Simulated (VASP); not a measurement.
Runs of VASP 6.6.1 on Se. The structure is that of space group Im-3m (No. 229), or close to it. The cells are those of the table. This isn't the form of Se at room conditions, which is trigonal, of chains.

```tsv
task	level	spin	fixed moment (μB)	cell	k mesh	cutoff (eV)	smearing	gap on the mesh (eV)	pressure (GPa)	moment (μB)
single point	PBE	collinear	-	a = 2.950 Å, angles 109.5°, 1 atom	8 × 2 × 5, shifted	500	gaussian 0.1 eV	none	3.2	0.00
single point	PBE	collinear	6.0	a = 2.950 Å, angles 109.5°, 1 atom	10 × 10 × 10	500	gaussian 0.1 eV	-	(a)	6.00
relaxation of the atoms	PBEsol	off	-	atoms relaxed from a = 3.118 Å, angles 109.5°, 1 atom	4 × 4 × 4	450	gaussian 0.19 eV	none	-12.6	-
single point	PBEsol	off	-	a = 2.882, b = 2.943, c = 2.788 Å, angles 109.3, 107.5, 110.2°, 1 atom	10 × 10 × 10	500	gaussian 0.1 eV	none	4.2	-
```

Alike in all rows: potentials or basis VASP PAW PBE potentials, release 64 (Se).

Question: Estimate the missing entries.

Answer: (a) 110.7.

Caveats: some runs use coarse meshes; the cell stands under pressure (at least some runs); the PAW data sets were made with another functional, which shifts forces and pressure a little (at least some runs); the moment is held away from its start (at least some runs); the total moment is fixed, so each spin has its own Fermi level and the state may be an excited one (at least some runs).

A k mesh can miss the band edges, and the runs leave out spin-orbit coupling on Se.

A gap of «none» marks levels without a gap at the run's occupations.

Wall time of the runs: PBEsol relaxation, 2.7 s; PBE single point (2 runs), 14 to 18 s each; PBEsol single point, 32 s. They ran on one MPI rank of Intel Xeon Platinum 8488C (Sapphire Rapids). Launch command: `mpirun -np 1 vasp_std > vasp.out`. This isn't a like-for-like benchmark. The hosts were shared with other jobs.
